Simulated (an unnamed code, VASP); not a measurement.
**InP in VASP and in the unnamed code**

Contents of INCAR:

```
PREC = Accurate ; ENCUT = 400
EDIFF = 1E-6 ; ISMEAR = 0
SIGMA = 0.02 ; LREAL = False
LASPH = True ; NELM = 120
ALGO = Normal ; ISIF = 2
LWAVE = False ; LCHARG = False
LDIPOL = True ; IDIPOL = 3
DIPOL = 0.5 0.5 0.500 ; GGA = PE
NBANDS = 16 ; GGA_COMPAT = False
NELMDL = -8
```

KPOINTS

```
Automatic mesh
0
Gamma
  9 9 1
```

Contents of POSCAR:

```
InP
1.0
    4.4340000000      0.0000000000      0.0000000000
   -2.2170000000      3.8399566404      0.0000000000
    0.0000000000      0.0000000000     28.0000000000
In P
1 1
Direct
    0.3333333333      0.6666666667      0.5127500000
    0.6666666667      0.3333333333      0.4872500000
```

Input for the unnamed code:

```yaml
crystal:
  lattice:
    - [4.434, 0.0, 0.0]
    - [-2.217, 3.8399566404, 0.0]
    - [0.0, 0.0, 28.0]
  atoms:
    - { symbol: In, position: [0.3333333333, 0.6666666667, 0.51275] }
    - { symbol: P, position: [0.6666666667, 0.3333333333, 0.48725] }
  periodic: [true, true, false]
basis:
  ecutwfc: 420
kpoints:
  mp_grid: { grid: [9, 9, 1] }
hamiltonian:
  xc: pbe
  pseudopotentials: { kind: paw, paw: { folder: soft_1 } }
scf:
  occupations: { method: gaussian, width: 0.02 }
output:
  forces: true
  stress: true
  eigenvalues: true
```

Alike in both runs: task single point; functional PBE; k mesh 9 × 9 × 1; occupations gaussian, width 0.02 eV; no spin polarisation.

|  | VASP | unnamed code |
| --- | --- | --- |
| version | VASP 6.6.1 | unnamed code |
| potentials or method | VASP PAW PBE potentials, release 64 (In_d, P) | scalar-relativistic, plane waves, PAW |
| plane-wave cutoff (eV) | 400 | 420 |
| valence electrons in the cell | 18 | 18 |

The unnamed code gave:

| Item | Value |
| --- | --- |
| gap on the k mesh at the Fermi level (eV) | 0.80 |
| least direct gap on the mesh (eV) | 0.90 |
| rms of the force components (eV/Å) | 0.397 |

Question: Which values does VASP return?

Answer: gap on the k mesh at the Fermi level (eV): 0.81; least direct gap on the mesh (eV): 0.90; rms of the force components (eV/Å): 0.399.

Atom by atom the forces differ by 0.002 eV/Å (rms over components).

Cost of the runs:

- unnamed code: 11 s of wall time on 1 thread of an Arm Neoverse V1, started by `dft run input.yaml --threads 1 --pin off --max-ram 3072MiB --backend cpu --events-out ev --progress --plain --runs-dir out`.

Each run was timed once on a shared host, so it is rough. A run may also have computed things that aren't shown. The unnamed code was a development build. These times show the scale of the cost.
